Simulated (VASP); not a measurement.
# Li3Mg in VASP: single point with PBEsol

Aim: the single point of Li3Mg with PBEsol.

All numbers are computed with VASP 6.6.1; they aren't measurements. Logs are shortened: lines on timing, memory, paths and dates and some standing lists are left out, and cuts for length are marked.

## 1. The cell of the first run

The cell holds layers a few Å apart, 4 atoms: a = 4.303 Å, b = 4.303 Å, c = 4.803 Å, α = 90.00°, β = 90.00°, γ = 90.00°.

## 2. Single point, PBEsol

INCAR

```
PREC = Accurate
ENCUT = 650
EDIFF = 1E-6
ISMEAR = 0
SIGMA = 0.1
LREAL = False
LASPH = True
NELM = 120
ALGO = Normal
ISIF = 2
LWAVE = False
LCHARG = False
GGA = PS
NBANDS = 14
GGA_COMPAT = False
NELMDL = -8
```

KPOINTS

```
regular mesh
0
Gamma
  4 4 4
```

POSCAR

```
Li3Mg
1.0
    4.3034420000      0.0000000000      0.0000000000
    0.0000000000      4.3034420000      0.0000000000
    0.0000000000      0.0000000000      4.8034420000
Li Mg
3 1
Direct
    0.5000000000      0.5000000000      0.0000000000
    0.5000000000      0.0000000000      0.4479539880
    0.0000000000      0.5000000000      0.4479539880
    0.0000000000      0.0000000000      0.0000000000
```

Potentials or basis: VASP PAW PBE potentials, release 64 (Li_sv, Mg).

Command:

```sh
$ cat potpaw_PBE.64/Li_sv/POTCAR potpaw_PBE.64/Mg/POTCAR > POTCAR
$ mpirun -np 1 vasp_std > vasp.out
```

OUTCAR:

```text
PREC = Accurate
   ENCUT = 650
   EDIFF = 1E-6
   ISMEAR = 0
   LREAL = False
   LASPH = True
   NELM = 120
   ISIF = 2
   GGA = PS
   NELMDL = -8

 ion  position               nearest neighbor table
   1  0.500  0.500  0.000-   4 3.04   4 3.04   4 3.04   4 3.04
   2  0.500  0.000  0.448-   4 3.04   4 3.04
   3  0.000  0.500  0.448-   4 3.04   4 3.04
   4  0.000  0.000  0.000-   1 3.04   1 3.04   1 3.04   1 3.04   3 3.04   3 3.04   2 3.04   2 3.04

  LATTYP: Found a simple tetragonal cell.
 ALAT       =     4.3034420000
 C/A-ratio  =     1.1161860669

  Lattice vectors:

 A1 = (   4.3034420000,   0.0000000000,   0.0000000000)
 A2 = (   0.0000000000,   4.3034420000,   0.0000000000)
 A3 = (   0.0000000000,   0.0000000000,   4.8034420000)

Analysis of symmetry for initial positions (statically):
=====================================================================
 Subroutine PRICEL returns:
 Original cell was already a primitive cell.

 Routine SETGRP: Setting up the symmetry group for a
 simple tetragonal supercell.

 Subroutine GETGRP returns: Found  8 space group operations
 (whereof  8 operations were pure point group operations)
 out of a pool of 16 trial point group operations.

The static configuration has the point symmetry C_4v.

Analysis of symmetry for dynamics (positions and initial velocities):
=====================================================================
 Subroutine PRICEL returns:
 Original cell was already a primitive cell.

 Routine SETGRP: Setting up the symmetry group for a
 simple tetragonal supercell.

 Subroutine GETGRP returns: Found  8 space group operations
 (whereof  8 operations were pure point group operations)
 out of a pool of 16 trial point group operations.

The dynamic configuration has the point symmetry C_4v.

 Subroutine INISYM returns: Found  8 space group operations
 (whereof  8 operations are pure point group operations),
 and found     1 'primitive' translations

----------------------------------------------------------------------------------------

                                     Primitive cell

  volume of cell :      88.9579

  direct lattice vectors                    reciprocal lattice vectors
     4.303442000  0.000000000  0.000000000     0.232372134  0.000000000  0.000000000
     0.000000000  4.303442000  0.000000000     0.000000000  0.232372134  0.000000000
     0.000000000  0.000000000  4.803442000     0.000000000  0.000000000  0.208184048

  length of vectors
     4.303442000  4.303442000  4.803442000     0.232372134  0.232372134  0.208184048

  position of ions in fractional coordinates (direct lattice)
     0.500000000  0.500000000  0.000000000
     0.500000000  0.000000000  0.447953988
     0.000000000  0.500000000  0.447953988
     0.000000000  0.000000000  0.000000000

  ion indices of the primitive-cell ions
   primitive index   ion index
                 1           1
                 2           2
                 3           3
                 4           4

----------------------------------------------------------------------------------------

 KPOINTS: regular mesh

Automatic generation of k-mesh.
 Grid dimensions read from file:
 generate k-points for:    4    4    4

 Generating k-lattice:

  Cartesian coordinates                     Fractional coordinates (reciprocal lattice)
     0.058093033  0.000000000  0.000000000     0.250000000  0.000000000  0.000000000
     0.000000000  0.058093033  0.000000000     0.000000000  0.250000000  0.000000000
     0.000000000  0.000000000  0.052046012     0.000000000  0.000000000  0.250000000

  Length of vectors
     0.058093033  0.058093033  0.052046012

  Shift w.r.t. Gamma in fractional coordinates (k-lattice)
     0.000000000  0.000000000  0.000000000

 Subroutine IBZKPT returns following result:
 ===========================================

 Found     18 irreducible k-points:

 Following reciprocal coordinates:
            Coordinates               Weight
  0.000000  0.000000  0.000000      1.000000
  0.250000  0.000000  0.000000      4.000000
  0.500000  0.000000  0.000000      2.000000
  0.250000  0.250000  0.000000      4.000000
  0.500000  0.250000  0.000000      4.000000
  0.500000  0.500000  0.000000      1.000000
[... 10 lines left out ...]
  0.500000  0.250000  0.500000      4.000000
  0.500000  0.500000  0.500000      1.000000
   k-points           NKPTS =     18   k-points in BZ     NKDIM =     18   number of bands    NBANDS=     14
   number of dos      NEDOS =    301   number of ions     NIONS =      4
   total plane-waves  NPLWV =  51840
   dimension x,y,z NGX =    36 NGY =   36 NGZ =   40
   dimension x,y,z NGXF=    72 NGYF=   72 NGZF=   80
   ions per type =               3   1
   NGX,Y,Z   is equivalent  to a cutoff of  13.91, 13.91, 13.84 a.u.
   NGXF,Y,Z  is equivalent  to a cutoff of  27.81, 27.81, 27.69 a.u.
 SYSTEM =  unknown system
   PREC   = accura    normal or accurate (medium, high low for compatibility)
   ISTART =      0    job   : 0-new  1-cont  2-samecut
   ICHARG =      2    charge: 1-file 2-atom 10-const
   ISPIN  =      1    spin polarized calculation?
   LNONCOLLINEAR =      F non collinear calculations
   LSORBIT =      F    spin-orbit coupling
   LASPH  =      T    aspherical Exc in radial PAW
   ENCUT  =  650.0 eV  47.77 Ry    6.91 a.u.   8.95  8.95  9.99*2*pi/ulx,y,z
   NELM   =    120;   NELMIN=  2; NELMDL= -8     # of ELM steps
   EDIFF  = 0.1E-05   stopping-criterion for ELM
   LREAL  =      F    real-space projection
[... 7 lines left out ...]
   TEBEG  =    0.0;   TEEND  =   0.0 temperature during run
   PSTRESS=    0.0 pullay stress
   NELECT =      11.0000    total number of electrons
   NUPDOWN=      -1.0000    fix difference up-down
   EMIN   =  10.00;   EMAX   =-10.00  energy-range for DOS
   EFERMI =   0.00;   METHOD = LEGACY
   ISMEAR =     0;   SIGMA  =   0.10  broadening in eV -4-tet -1-fermi 0-gaus
   EFERMI_NEDOS =   21; number of points for ismear=-14 and -15
   IALGO  =     38    algorithm
   IMIX   =      4    mixing-type and parameters
     AMIX     =   0.40;   BMIX     =  1.00
     AMIX_MAG =   1.60;   BMIX_MAG =  1.00
  volume/ion in A,a.u.               =      22.24       150.08
  Fermi-wavevector in a.u.,A,eV,Ry     =   0.815601  1.541262  9.050656  0.665204
  Thomas-Fermi vector in A             =   1.925718
   LORBIT       =      0    0 simple, 1 ext, 2 COOP (PROOUT), +10 PAW based schemes
   GGA     = PS    functional components
   LHFCALC =     F    Hartree Fock is set to
   AEXX    =    0.0000 exact exchange contribution
   IVDW    =     0    specifies the selected vdW correction
   LEPSILON=     F    determine dielectric tensor
   LRPA    =     F    only Hartree local field effects (RPA)
 non-spin polarized calculation
 Gauss-broadening in eV      SIGMA  =   0.10
  energy-cutoff  :      650.00
  volume of cell :       88.96
 maximum number of plane-waves:      3384
 NGX is ok and might be reduce to    36

 number of electron      10.9999969 magnetization

 Free energy of the ion-electron system (eV)
  ---------------------------------------------------
  ext. energy  EPLUGINS =         0.00000000
  ---------------------------------------------------
  free energy    TOTEN  =        -7.54749622 eV

  energy without entropy =       -7.53870351  energy(sigma->0) =       -7.54309986

 E-fermi :   0.9069     XC(G=0):  -7.2924

 val. band max:        0.7936212856   @ k =   0.2500   0.2500   0.0000
 cond. band min:       0.9294452438   @ k =   0.5000   0.5000   0.5000
 fundamental gap:      0.1358239582
 Fermi energy:         0.9068866888

 k-point     1 :       0.0000    0.0000    0.0000
  band No.  band energies     occupation
      1     -45.0012      2.00000
      2     -44.9869      2.00000
      3     -44.9508      2.00000
      4      -3.6494      2.00000
      5       1.2039      0.00003
      6       2.3903      0.00000
      7       2.3903      0.00000
      8       3.3222      0.00000
      9       4.8200      0.00000
     10       4.8542      0.00000
     11       8.0220      0.00000
     12       8.0220      0.00000
     13       8.4056      0.00000
     14       8.6747      0.00000

 k-point     2 :       0.2500    0.0000    0.0000
  band No.  band energies     occupation
      1     -44.9990      2.00000
      2     -44.9890      2.00000
      3     -44.9510      2.00000
      4      -3.2469      2.00000
      5       0.3301      2.00000
      6       1.6908      0.00000
      7       2.8754      0.00000
      8       3.5632      0.00000
      9       4.6848      0.00000
     10       5.5746      0.00000
     11       6.7317      0.00000
     12       7.5079      0.00000
     13       7.8575      0.00000
     14       8.5324      0.00000

 k-point     3 :       0.5000    0.0000    0.0000
  band No.  band energies     occupation
      1     -44.9941      2.00000
      2     -44.9936      2.00000
      3     -44.9510      2.00000
      4      -2.4187      2.00000
      5      -1.3123      2.00000
      6       3.0645      0.00000
      7       3.2415      0.00000
      8       3.8899      0.00000
      9       4.3033      0.00000
     10       4.3544      0.00000
     11       4.4523      0.00000
     12       7.0553      0.00000
     13       8.6392      0.00000
     14       9.7746      0.00000

 k-point     4 :       0.2500    0.2500    0.0000
  band No.  band energies     occupation
      1     -44.9974      2.00000
      2     -44.9903      2.00000
      3     -44.9511      2.00000
      4      -2.8383      2.00000
      5       0.6597      1.99953
      6       0.7936      1.89080
      7       2.1763      0.00000
      8       3.2432      0.00000
      9       5.3632      0.00000
     10       5.9291      0.00000
     11       6.1393      0.00000
     12       6.9381      0.00000
     13       7.0293      0.00000
     14       8.7836      0.00000

 k-point     5 :       0.5000    0.2500    0.0000
  band No.  band energies     occupation
      1     -44.9938      2.00000
      2     -44.9936      2.00000
      3     -44.9512      2.00000
      4      -1.9839      2.00000
      5      -0.9433      2.00000
      6       1.6871      0.00000
      7       2.0754      0.00000
      8       3.5387      0.00000
      9       3.7283      0.00000
     10       5.1360      0.00000
     11       6.1492      0.00000
[... 174 lines left out ...]
 k-point    16 :       0.2500    0.2500    0.5000
  band No.  band energies     occupation
      1     -44.9972      2.00000
      2     -44.9903      2.00000
      3     -44.9513      2.00000
      4      -1.9504      2.00000
      5      -0.7834      2.00000
      6       1.2705      0.00000
      7       1.6146      0.00000
      8       2.7409      0.00000
      9       3.5848      0.00000
     10       5.5528      0.00000
     11       6.4873      0.00000
     12       8.9355      0.00000
     13       9.4791      0.00000
     14       9.7575      0.00000

 k-point    17 :       0.5000    0.2500    0.5000
  band No.  band energies     occupation
      1     -44.9937      2.00000
      2     -44.9936      2.00000
      3     -44.9514      2.00000
      4      -1.0524      2.00000
      5      -0.0670      2.00000
      6       0.1279      2.00000
      7       0.5384      2.00000
      8       2.9279      0.00000
      9       3.9623      0.00000
     10       4.3069      0.00000
     11       4.6127      0.00000
     12      10.2655      0.00000
     13      10.6248      0.00000
     14      10.6257      0.00000

 k-point    18 :       0.5000    0.5000    0.5000
  band No.  band energies     occupation
      1     -44.9936      2.00000
      2     -44.9936      2.00000
      3     -44.9515      2.00000
      4       0.2180      2.00000
      5       0.3155      2.00000
      6       0.3155      2.00000
      7       0.9294      0.74971
      8       0.9547      0.49925
      9       3.1171      0.00000
     10       3.1723      0.00000
     11       3.1723      0.00000
     12      11.4502      0.00000
     13      11.4502      0.00000
     14      11.7319      0.00000

------------------------ aborting loop because EDIFF is reached ----------------------------------------

  FORCE on cell =-STRESS in cart. coord.  units (eV):
  Direction    XX          YY          ZZ          XY          YZ          ZX
  --------------------------------------------------------------------------------------
  -------------------------------------------------------------------------------------
  Total       -0.4785614     -0.4785614     -1.2507780      0.0000000      0.0000000      0.0000000
  in kB       -8.6191376     -8.6191376    -22.5271551      0.0000000      0.0000000      0.0000000
  external PRESSURE =     -13.2551435 kB  Pullay stress =       0.0000000 kB

 VOLUME and BASIS-vectors are now :
 -----------------------------------------------------------------------------
  energy-cutoff  :      650.00
  volume of cell :       88.96
      direct lattice vectors                 reciprocal lattice vectors
     4.303442000  0.000000000  0.000000000     0.232372134  0.000000000  0.000000000
     0.000000000  4.303442000  0.000000000     0.000000000  0.232372134  0.000000000
     0.000000000  0.000000000  4.803442000     0.000000000  0.000000000  0.208184048

 POSITION                                       TOTAL-FORCE (eV/Angst)
 -----------------------------------------------------------------------------------
      2.15172      2.15172      0.00000         0.000000     -0.000000     -0.255986
      2.15172      0.00000      2.15172         0.000000      0.000000      0.319245
      0.00000      2.15172      2.15172         0.000000      0.000000      0.319245
      0.00000      0.00000      0.00000         0.000000      0.000000     -0.382503
 -----------------------------------------------------------------------------------
    total drift:                                0.000000      0.000000     -0.001585

  FREE ENERGIE OF THE ION-ELECTRON SYSTEM (eV)
  ---------------------------------------------------
  free  energy   TOTEN  =        -7.5474962151 eV

  energy  without entropy=       -7.5387035058  energy(sigma->0) =       -7.54309986
```

Run time: 26 s. Hardware: 1 thread of Intel Xeon 8481C, shared host; peak memory 0.23 GiB.

Results:

```
Free energy            : -7.5475 eV
Largest force          : 0.383 eV/Å
Band gap on the k mesh : zero (an odd number of electrons rules out a gap without spin polarisation)
```

Forces in eV/Å, atoms in the order of the input:
```
Li   0.000  0.000 -0.256
Li   0.000  0.000  0.319
Li   0.000  0.000  0.319
Mg   0.000  0.000 -0.383
```

Caveat: the k points lie up to 0.37 Å⁻¹ apart, too coarse for converged energies and pressures of a metal; the PAW data sets were made with another functional, which shifts forces and pressure a little.

The gap in the log of VASP goes by the Fermi energy; the results here count the filled bands.